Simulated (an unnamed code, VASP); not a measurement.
**TaF3: VASP beside the unnamed code**

File INCAR:

```
PREC = Accurate ; ENCUT = 600
EDIFF = 1E-7 ; ISMEAR = -1
SIGMA = 0.05 ; LREAL = F
LASPH = T ; NELM = 200
ALGO = Normal ; ISIF = 3
LWAVE = F ; LCHARG = F
LMAXMIX = 4 ; LDAU = T
LDAUTYPE = 2 ; LDAUL = 2 -1
LDAUU = 5 0 ; LDAUJ = 0 0
LDAUPRINT = 1 ; GGA = PE
IBRION = 2 ; NSW = 60
EDIFFG = -0.01 ; GGA_COMPAT = F
NELMIN = 4
```

The input KPOINTS:

```
regular mesh
0
Gamma
  7 7 7
```

POSCAR

```
TaF3
1.0
    3.9012000000      0.0000000000      0.0000000000
    0.0000000000      3.9012000000      0.0000000000
    0.0000000000      0.0000000000      3.9012000000
Ta F
1 3
Direct
    0.0000000000      0.0000000000      0.0000000000
    0.0000000000      0.0000000000      0.5000000000
    0.0000000000      0.5000000000      0.0000000000
    0.5000000000      0.0000000000      0.0000000000
```

File input.yaml:

```yaml
crystal:
  lattice:
    - [3.9012, 0.0, 0.0]
    - [0.0, 3.9012, 0.0]
    - [0.0, 0.0, 3.9012]
  atoms:
    - { symbol: Ta, position: [0.0, 0.0, 0.0] }
    - { symbol: F, position: [0.0, 0.0, 0.5] }
    - { symbol: F, position: [0.0, 0.5, 0.0] }
    - { symbol: F, position: [0.5, 0.0, 0.0] }
hamiltonian:
  xc: pbe
  pseudopotentials: { kind: paw }
  hubbard: { sites: [{ species: Ta, l: d, u_eff: 5.0 }] }
kpoints:
  mp_grid: { grid: [7, 7, 7] }
scf:
  occupations: { method: fermi_dirac, width: 0.05 }
output:
  forces: true
  stress: true
  eigenvalues: true
relax:
  f_tol: 0.01
  max_steps: 40
  cell: { stress_tol: 0.05 }
```

Alike in both runs: task relaxation of cell and atoms; functional PBE; k mesh 7 × 7 × 7; occupations fermi-dirac, width 0.05 eV; no spin polarisation; Hubbard terms Ta d U = 5.0 eV.

|  | VASP | unnamed code |
| --- | --- | --- |
| version | VASP 6.6.1 | unnamed code |
| potentials or method | VASP PAW PBE potentials, release 64 (Ta_sv_GW, F) | unnamed-code PAW |
| plane-wave cutoff (eV) | 600 | 420 |
| valence electrons in the cell | 34 | 34 |

|  | VASP | unnamed code | unnamed code less VASP |
| --- | --- | --- | --- |
| gap on the k mesh at the Fermi level, each at its own relaxed structure (eV) | none | none | - |
| relaxed volume (Å³/atom) | 18.23 | 17.94 | -0.288 |
| relaxed cell length with the largest relative difference (Å) | 4.178 | 4.156 | -0.0221 |

The programs project onto different local orbitals, so the same U acts differently, and such runs can settle in different states. A gap of «none» marks a metal or a gap that the smearing closes.

Spin-orbit coupling is off throughout. Noted on VASP's run: the volume moved by over 15 %. Noted on the unnamed code's run: the volume moved by over 15 %; the plane-wave basis is chosen anew once the cell has moved, so the energies of steps on either side of that aren't comparable.

Run times:

- unnamed code: 16 s of wall time on 2 threads of an Arm Neoverse V1, started by `dft run input.yaml --threads 2 --pin off --max-ram 5632MiB --backend cpu --events-out ev --progress --plain --runs-dir out`.

Each time is that of a single run on a host shared with other jobs, which can slow it. The unnamed code's time covers its whole relaxation, of 10 steps. The unnamed code was a development build.
